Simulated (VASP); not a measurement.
# LiCl (Fm-3m) in VASP: further runs

LiCl is run at these levels: PBE; tasks: single point.

All numbers are computed with VASP 6.6.1; they aren't measurements. Logs are shortened: lines on timing, memory, paths and dates and some standing lists are left out, and cuts for length are marked.

**1. The cell of the first run**

The structure is cubic, space group Fm-3m (No. 225). Conventional cell: a = 5.450 Å, b = 5.450 Å, c = 5.450 Å, α = 90.00°, β = 90.00°, γ = 90.00°. Within 3.6 Å of Li (site symmetry m-3m) lie 6 Cl at 2.72 Å. Within 3.6 Å of Cl (site symmetry m-3m) lie 6 Li at 2.72 Å.

**2. Single point, PBE**

INCAR reads:

```
ALGO = Normal ; EDIFF = 1E-6
ENCUT = 750 ; GGA = PE
GGA_COMPAT = False ; ISIF = 2
ISMEAR = 0 ; LASPH = True
LCHARG = False ; LREAL = False
LWAVE = False ; NBANDS = 12
NELM = 120 ; PREC = Accurate
SIGMA = 0.1
```

KPOINTS reads:

```
k-points
0
Gamma
  6 6 6
```

POSCAR reads:

```
LiCl
1.0
    0.0000000000      2.7247802998      2.7247802998
    2.7247802998      0.0000000000      2.7247802998
    2.7247802998      2.7247802998      0.0000000000
Li Cl
1 1
Direct
    0.0000000000      0.0000000000      0.0000000000
    0.5000000000      0.5000000000      0.5000000000
```

Potentials or basis: VASP PAW PBE potentials, release 64 (Li_sv, Cl).

Launch:

```bash
cat potpaw_PBE.64/Li_sv/POTCAR potpaw_PBE.64/Cl/POTCAR > POTCAR
mpirun -np 1 vasp_std > vasp.out
```

OUTCAR:

```text
EDIFF = 1E-6
   ENCUT = 750
   GGA = PE
   ISIF = 2
   ISMEAR = 0
   LASPH = True
   LREAL = False
   NELM = 120
   PREC = Accurate

 ion  position               nearest neighbor table
   1  0.000  0.000  0.000-
   2  0.500  0.500  0.500-

  LATTYP: Found a face centered cubic cell.
 ALAT       =     5.4495605996

  Lattice vectors:

 A1 = (   0.0000000000,   2.7247802998,   2.7247802998)
 A2 = (   2.7247802998,   0.0000000000,   2.7247802998)
 A3 = (   2.7247802998,   2.7247802998,   0.0000000000)

Analysis of symmetry for initial positions (statically):
=====================================================================
 Subroutine PRICEL returns:
 Original cell was already a primitive cell.

 Routine SETGRP: Setting up the symmetry group for a
 face centered cubic supercell.

 Subroutine GETGRP returns: Found 48 space group operations
 (whereof 48 operations were pure point group operations)
 out of a pool of 48 trial point group operations.

The static configuration has the point symmetry O_h .

Analysis of symmetry for dynamics (positions and initial velocities):
=====================================================================
 Subroutine PRICEL returns:
 Original cell was already a primitive cell.

 Routine SETGRP: Setting up the symmetry group for a
 face centered cubic supercell.

 Subroutine GETGRP returns: Found 48 space group operations
 (whereof 48 operations were pure point group operations)
 out of a pool of 48 trial point group operations.

The dynamic configuration has the point symmetry O_h .

 Subroutine INISYM returns: Found 48 space group operations
 (whereof 48 operations are pure point group operations),
 and found     1 'primitive' translations

----------------------------------------------------------------------------------------

                                     Primitive cell

  volume of cell :      40.4599

  direct lattice vectors                    reciprocal lattice vectors
     0.000000000  2.724780300  2.724780300    -0.183501033  0.183501033  0.183501033
     2.724780300  0.000000000  2.724780300     0.183501033 -0.183501033  0.183501033
     2.724780300  2.724780300  0.000000000     0.183501033  0.183501033 -0.183501033

  length of vectors
     3.853421254  3.853421254  3.853421254     0.317833113  0.317833113  0.317833113

  position of ions in fractional coordinates (direct lattice)
     0.000000000  0.000000000  0.000000000
     0.500000000  0.500000000  0.500000000

  ion indices of the primitive-cell ions
   primitive index   ion index
                 1           1
                 2           2

----------------------------------------------------------------------------------------

 KPOINTS: k-points

Automatic generation of k-mesh.
 Grid dimensions read from file:
 generate k-points for:    6    6    6

 Generating k-lattice:

  Cartesian coordinates                     Fractional coordinates (reciprocal lattice)
    -0.030583506  0.030583506  0.030583506     0.166666667  0.000000000  0.000000000
     0.030583506 -0.030583506  0.030583506     0.000000000  0.166666667  0.000000000
     0.030583506  0.030583506 -0.030583506     0.000000000  0.000000000  0.166666667

  Length of vectors
     0.052972185  0.052972185  0.052972185

  Shift w.r.t. Gamma in fractional coordinates (k-lattice)
     0.000000000  0.000000000  0.000000000

 Subroutine IBZKPT returns following result:
 ===========================================

 Found     16 irreducible k-points:

 Following reciprocal coordinates:
            Coordinates               Weight
  0.000000  0.000000  0.000000      1.000000
  0.166667  0.000000  0.000000      8.000000
  0.333333  0.000000  0.000000      8.000000
  0.500000  0.000000  0.000000      4.000000
  0.166667  0.166667  0.000000      6.000000
  0.333333  0.166667  0.000000     24.000000
[... 8 lines left out ...]
 -0.333333  0.333333  0.166667     24.000000
 -0.333333  0.500000  0.166667     12.000000
   k-points           NKPTS =     16   k-points in BZ     NKDIM =     16   number of bands    NBANDS=     12
   number of dos      NEDOS =    301   number of ions     NIONS =      2
   total plane-waves  NPLWV =  46656
   dimension x,y,z NGX =    36 NGY =   36 NGZ =   36
   dimension x,y,z NGXF=    72 NGYF=   72 NGZF=   72
   ions per type =               1   1
   NGX,Y,Z   is equivalent  to a cutoff of  15.53, 15.53, 15.53 a.u.
   NGXF,Y,Z  is equivalent  to a cutoff of  31.06, 31.06, 31.06 a.u.
 SYSTEM =  unknown system
   PREC   = accura    normal or accurate (medium, high low for compatibility)
   ISTART =      0    job   : 0-new  1-cont  2-samecut
   ICHARG =      2    charge: 1-file 2-atom 10-const
   ISPIN  =      1    spin polarized calculation?
   LNONCOLLINEAR =      F non collinear calculations
   LSORBIT =      F    spin-orbit coupling
   LASPH  =      T    aspherical Exc in radial PAW
   ENCUT  =  750.0 eV  55.12 Ry    7.42 a.u.   8.60  8.60  8.60*2*pi/ulx,y,z
   NELM   =    120;   NELMIN=  2; NELMDL= -5     # of ELM steps
   EDIFF  = 0.1E-05   stopping-criterion for ELM
   LREAL  =      F    real-space projection
   EDIFFG = 0.1E-04   stopping-criterion for IOM
   NSW    =      0    number of steps for IOM
   IBRION =     -1    ionic relax: 0-MD 1-quasi-New 2-CG
   NFREE  =      0    steps in history (QN), initial steepest desc. (CG)
   ISIF   =      2    stress and relaxation
   ISYM   =      2    0-nonsym 1-usesym 2-fastsym
   POTIM  = 0.5000    time-step for ionic-motion
   TEBEG  =    0.0;   TEEND  =   0.0 temperature during run
   PSTRESS=    0.0 pullay stress
   NELECT =      10.0000    total number of electrons
   NUPDOWN=      -1.0000    fix difference up-down
   EMIN   =  10.00;   EMAX   =-10.00  energy-range for DOS
   EFERMI =   0.00;   METHOD = LEGACY
   ISMEAR =     0;   SIGMA  =   0.10  broadening in eV -4-tet -1-fermi 0-gaus
   EFERMI_NEDOS =   21; number of points for ismear=-14 and -15
   IALGO  =     38    algorithm
   IMIX   =      4    mixing-type and parameters
     AMIX     =   0.40;   BMIX     =  1.00
     AMIX_MAG =   1.60;   BMIX_MAG =  1.00
  volume/ion in A,a.u.               =      20.23       136.52
  Fermi-wavevector in a.u.,A,eV,Ry     =   1.027385  1.941477 14.361229  1.055521
  Thomas-Fermi vector in A             =   2.161327
   LORBIT       =      0    0 simple, 1 ext, 2 COOP (PROOUT), +10 PAW based schemes
   GGA     = PE    functional components
   LHFCALC =     F    Hartree Fock is set to
   AEXX    =    0.0000 exact exchange contribution
   IVDW    =     0    specifies the selected vdW correction
   LEPSILON=     F    determine dielectric tensor
   LRPA    =     F    only Hartree local field effects (RPA)
 non-spin polarized calculation
 Gauss-broadening in eV      SIGMA  =   0.10
  energy-cutoff  :      750.00
  volume of cell :       40.46
 maximum number of plane-waves:      1917
 NGX is ok and might be reduce to    36
   NGX = 17   NGY = 17   NGZ = 17

 number of electron      10.0000002 magnetization

 Free energy of the ion-electron system (eV)
  ---------------------------------------------------
  ext. energy  EPLUGINS =         0.00000000
  ---------------------------------------------------
  free energy    TOTEN  =        -7.29725665 eV

  energy without entropy =       -7.29725665  energy(sigma->0) =       -7.29725665

 E-fermi :  -0.1483     XC(G=0):  -7.9710

 val. band max:       -0.6327582726   @ k =   0.0000   0.0000   0.0000
 cond. band min:       4.7901079412   @ k =   0.0000   0.0000   0.0000
 fundamental gap:      5.4228662138
 Fermi energy:        -0.1483355229

 k-point     1 :       0.0000    0.0000    0.0000
  band No.  band energies     occupation
      1     -44.5427      2.00000
      2     -13.4847      2.00000
      3      -0.6328      2.00000
      4      -0.6328      2.00000
      5      -0.6328      2.00000
      6       4.7901      0.00000
      7      11.1016      0.00000
      8      11.1016      0.00000
      9      11.1016      0.00000
     10      12.7967      0.00000
     11      12.7967      0.00000
     12      12.7967      0.00000

 k-point     2 :       0.1667    0.0000    0.0000
  band No.  band energies     occupation
      1     -44.5424      2.00000
      2     -13.3990      2.00000
      3      -1.2973      2.00000
      4      -0.6826      2.00000
      5      -0.6826      2.00000
      6       5.4795      0.00000
      7       9.9041      0.00000
      8      10.4966      0.00000
      9      10.4966      0.00000
     10      12.1375      0.00000
     11      12.1375      0.00000
     12      13.4456      0.00000

 k-point     3 :       0.3333    0.0000    0.0000
  band No.  band energies     occupation
      1     -44.5419      2.00000
      2     -13.2175      2.00000
      3      -2.3408      2.00000
      4      -0.7760      2.00000
      5      -0.7760      2.00000
      6       6.0107      0.00000
      7       9.1841      0.00000
      8       9.1841      0.00000
      9       9.8744      0.00000
     10      13.8358      0.00000
     11      13.8358      0.00000
     12      14.1552      0.00000
[... 166 lines left out ...]
 k-point    15 :      -0.3333    0.3333    0.1667
  band No.  band energies     occupation
      1     -44.5414      2.00000
      2     -13.0163      2.00000
      3      -2.4046      2.00000
      4      -1.8994      2.00000
      5      -1.2079      2.00000
      6       7.8199      0.00000
      7       8.2349      0.00000
      8       9.5839      0.00000
      9       9.7164      0.00000
     10      13.6781      0.00000
     11      14.2252      0.00000
     12      16.7456      0.00000

 k-point    16 :      -0.3333    0.5000    0.1667
  band No.  band energies     occupation
      1     -44.5413      2.00000
      2     -12.9791      2.00000
      3      -2.5065      2.00000
      4      -1.8402      2.00000
      5      -1.4293      2.00000
      6       7.5697      0.00000
      7       8.5519      0.00000
      8       9.7843      0.00000
      9       9.9429      0.00000
     10      13.0287      0.00000
     11      15.4744      0.00000
     12      16.9350      0.00000

------------------------ aborting loop because EDIFF is reached ----------------------------------------

  FORCE on cell =-STRESS in cart. coord.  units (eV):
  Direction    XX          YY          ZZ          XY          YZ          ZX
  --------------------------------------------------------------------------------------
  -------------------------------------------------------------------------------------
  Total       -0.9539861     -0.9539861     -0.9539861      0.0000000      0.0000000      0.0000000
  in kB      -37.7770624    -37.7770624    -37.7770624      0.0000000      0.0000000      0.0000000
  external PRESSURE =     -37.7770624 kB  Pullay stress =       0.0000000 kB

 VOLUME and BASIS-vectors are now :
 -----------------------------------------------------------------------------
  energy-cutoff  :      750.00
  volume of cell :       40.46
      direct lattice vectors                 reciprocal lattice vectors
     0.000000000  2.724780300  2.724780300    -0.183501033  0.183501033  0.183501033
     2.724780300  0.000000000  2.724780300     0.183501033 -0.183501033  0.183501033
     2.724780300  2.724780300  0.000000000     0.183501033  0.183501033 -0.183501033

 POSITION                                       TOTAL-FORCE (eV/Angst)
 -----------------------------------------------------------------------------------
      0.00000      0.00000      0.00000        -0.000000      0.000000      0.000000
      2.72478      2.72478      2.72478         0.000000     -0.000000     -0.000000
 -----------------------------------------------------------------------------------
    total drift:                                0.000000      0.000000      0.000000

  FREE ENERGIE OF THE ION-ELECTRON SYSTEM (eV)
  ---------------------------------------------------
  free  energy   TOTEN  =        -7.2972566536 eV

  energy  without entropy=       -7.2972566536  energy(sigma->0) =       -7.29725665
```

It took 17 s on 1 thread of Intel Xeon Platinum 8375C at 2.90GHz (Ice Lake), shared host; peak memory 0.19 GiB.

Results:

* Free energy: -7.2973 eV
* Pressure: -3.8 GPa
* Band gap on the k mesh: 5.42 eV

Caveat: the cell stands under tension.

**3. Single point, PBE**

This run uses another cell than the first one, of 17.09 Å³/atom.

INCAR reads:

```
SYSTEM = LiCl
  ALGO = Normal
  EDIFF = 1E-6
  ENCUT = 750
  GGA = PE
  GGA_COMPAT = .FALSE.
  ISIF = 2
  ISMEAR = 0
  LASPH = .TRUE.
  LCHARG = .TRUE.
  LELF = .TRUE.
  LREAL = .FALSE.
  LVHAR = .TRUE.
  LWAVE = .FALSE.
  NBANDS = 12
  NELM = 120
  PREC = Accurate
  SIGMA = 0.02
```

KPOINTS reads:

```
k-points
0
G
  8 8 8
  0 0 0
```

POSCAR reads:

```
LiCl
1.0
    0.0000000000      2.5758064871      2.5758064871
    2.5758064871      0.0000000000      2.5758064871
    2.5758064871      2.5758064871      0.0000000000
Li Cl
1 1
Direct
    0.0000000000      0.0000000000      0.0000000000
    0.5000000000      0.5000000000      0.5000000000
```

Potentials or basis: VASP PAW PBE potentials, release 64 (Li_sv, Cl).

Launch:

```bash
cat potpaw_PBE.64/Li_sv/POTCAR potpaw_PBE.64/Cl/POTCAR > POTCAR
mpirun -np 1 vasp_std > vasp.out
```

OUTCAR:

```text
SYSTEM = LiCl
   EDIFF = 1E-6
   ENCUT = 750
   GGA = PE
   ISIF = 2
   ISMEAR = 0
   LASPH = .TRUE.
   LREAL = .FALSE.
   NELM = 120
   PREC = Accurate

 ion  position               nearest neighbor table
   1  0.000  0.000  0.000-   2 2.58   2 2.58   2 2.58   2 2.58   2 2.58   2 2.58
   2  0.500  0.500  0.500-   1 2.58   1 2.58   1 2.58   1 2.58   1 2.58   1 2.58

  LATTYP: Found a face centered cubic cell.
 ALAT       =     5.1516129742

  Lattice vectors:

 A1 = (   0.0000000000,   2.5758064871,   2.5758064871)
 A2 = (   2.5758064871,   0.0000000000,   2.5758064871)
 A3 = (   2.5758064871,   2.5758064871,   0.0000000000)

Analysis of symmetry for initial positions (statically):
=====================================================================
 Subroutine PRICEL returns:
 Original cell was already a primitive cell.

 Routine SETGRP: Setting up the symmetry group for a
 face centered cubic supercell.

 Subroutine GETGRP returns: Found 48 space group operations
 (whereof 48 operations were pure point group operations)
 out of a pool of 48 trial point group operations.

The static configuration has the point symmetry O_h .

[... 173 lines left out ...]
      4       0.4825      2.00000
      5       0.4825      2.00000
      6       6.7428      0.00000
      7      12.4104      0.00000
      8      12.4104      0.00000
      9      12.4104      0.00000
     10      14.9352      0.00000
     11      14.9353      0.00000
     12      14.9376      0.00000
[... 331 lines left out ...]
 k-point    24 :      -0.3750    0.2500    0.1250
  band No.  band energies     occupation
      1     -43.0515      2.00000
      2     -12.2064      2.00000
      3      -2.0107      2.00000
      4      -0.7911      2.00000
      5      -0.0824      2.00000
      6       8.6698      0.00000
      7       9.7831      0.00000
      8      11.0018      0.00000
      9      12.1511      0.00000
     10      15.9554      0.00000
     11      16.5223      0.00000
     12      18.5850      0.00000

 [... further k-points ...]

------------------------ aborting loop because EDIFF is reached ----------------------------------------

  FORCE on cell =-STRESS in cart. coord.  units (eV):
  Direction    XX          YY          ZZ          XY          YZ          ZX
  --------------------------------------------------------------------------------------
  -------------------------------------------------------------------------------------
  Total       -0.0216540     -0.0216540     -0.0216540      0.0000000      0.0000000     -0.0000000
  in kB       -1.0150283     -1.0150283     -1.0150283      0.0000000      0.0000000     -0.0000000
  external PRESSURE =      -1.0150283 kB  Pullay stress =       0.0000000 kB

 VOLUME and BASIS-vectors are now :
 -----------------------------------------------------------------------------
  energy-cutoff  :      750.00
  volume of cell :       34.18
      direct lattice vectors                 reciprocal lattice vectors
     0.000000000  2.575806487  2.575806487    -0.194113961  0.194113961  0.194113961
     2.575806487  0.000000000  2.575806487     0.194113961 -0.194113961  0.194113961
     2.575806487  2.575806487  0.000000000     0.194113961  0.194113961 -0.194113961

 POSITION                                       TOTAL-FORCE (eV/Angst)
 -----------------------------------------------------------------------------------
      0.00000      0.00000      0.00000        -0.000000     -0.000000     -0.000000
      2.57581      2.57581      2.57581         0.000000      0.000000      0.000000
 -----------------------------------------------------------------------------------
    total drift:                                0.000000      0.000000      0.000000

  FREE ENERGIE OF THE ION-ELECTRON SYSTEM (eV)
  ---------------------------------------------------
  free  energy   TOTEN  =        -7.3837652060 eV

  energy  without entropy=       -7.3837652060  energy(sigma->0) =       -7.38376521
```

OSZICAR:

```text
N       E                     dE             d eps       ncg     rms          rms(c)
DAV:   1     0.526688287379E+02    0.52669E+02   -0.49910E+03   696   0.991E+02
DAV:   2    -0.409613234112E+01   -0.56765E+02   -0.54663E+02   856   0.165E+02
DAV:   3    -0.736236601583E+01   -0.32662E+01   -0.32531E+01   928   0.414E+01
DAV:   4    -0.744884685334E+01   -0.86481E-01   -0.86433E-01   996   0.659E+00
DAV:   5    -0.744947118318E+01   -0.62433E-03   -0.62433E-03   900   0.575E-01    0.238E+00
DAV:   6    -0.737810249326E+01    0.71369E-01   -0.15573E-01   884   0.182E+00    0.169E+00
DAV:   7    -0.737957624666E+01   -0.14738E-02   -0.48724E-02  1028   0.119E+00    0.924E-01
DAV:   8    -0.738373597669E+01   -0.41597E-02   -0.66893E-03   824   0.591E-01    0.163E-01
DAV:   9    -0.738369958661E+01    0.36390E-04   -0.19098E-04   868   0.101E-01    0.595E-02
DAV:  10    -0.738376944917E+01   -0.69863E-04   -0.12310E-04   816   0.732E-02    0.543E-02
DAV:  11    -0.738376518997E+01    0.42592E-05   -0.15784E-05   880   0.234E-02    0.185E-03
DAV:  12    -0.738376520604E+01   -0.16067E-07   -0.58133E-07   788   0.557E-03
   1 F= -.73837652E+01 E0= -.73837652E+01  d E =-.583143E-16
```

Wall time 29 s (1 thread of Intel Xeon Platinum 8375C at 2.90GHz (Ice Lake), shared host); peak memory 0.18 GiB.

What came out:

```yaml
Free_energy: -7.3838 eV
Pressure: -0.1 GPa
Band_gap_on_the_k_mesh: 6.26 eV
```

A k mesh can miss the band edges.

**4. Single point, PBE**

This run uses another cell than the first one, of 17.09 Å³/atom.

INCAR reads:

```
PREC = Accurate
ENCUT = 750
EDIFF = 1E-6
ISMEAR = 0
SIGMA = 0.02
LREAL = False
LASPH = True
NELM = 120
ALGO = Normal
ISIF = 2
LWAVE = False
LCHARG = False
GGA = PE
NBANDS = 12
GGA_COMPAT = False
```

KPOINTS reads:

```
regular mesh
0
Gamma
  8 8 8
```

POSCAR is that of step 3.

Launch:

```bash
cat potpaw_PBE.64/Li_sv/POTCAR potpaw_PBE.64/Cl/POTCAR > POTCAR
mpirun -np 1 vasp_std > vasp.out
```

Run time: 28 s. Hardware: 1 thread of Intel Xeon Platinum 8375C at 2.90GHz (Ice Lake), shared host; peak memory 0.18 GiB.

It converged, with:

```yaml
Free_energy: -7.3838 eV
Pressure: -0.1 GPa
Band_gap_on_the_k_mesh: 6.26 eV
```

Levels at points of the mesh, in eV from the valence-band top:
```csv
k point,band 2,band 3,band 4,band 5,band 6,band 7,band 8,band 9
"(0.00, 0.00, 0.00)",-13.35,0.00,0.00,0.00,6.26,11.93,11.93,11.93
"(0.50, 0.00, 0.00)",-12.80,-2.76,-0.25,-0.25,6.75,9.49,9.49,12.84
"(0.50, 0.50, 0.00)",-12.56,-2.83,-1.08,-1.08,7.85,8.31,12.33,14.02
```
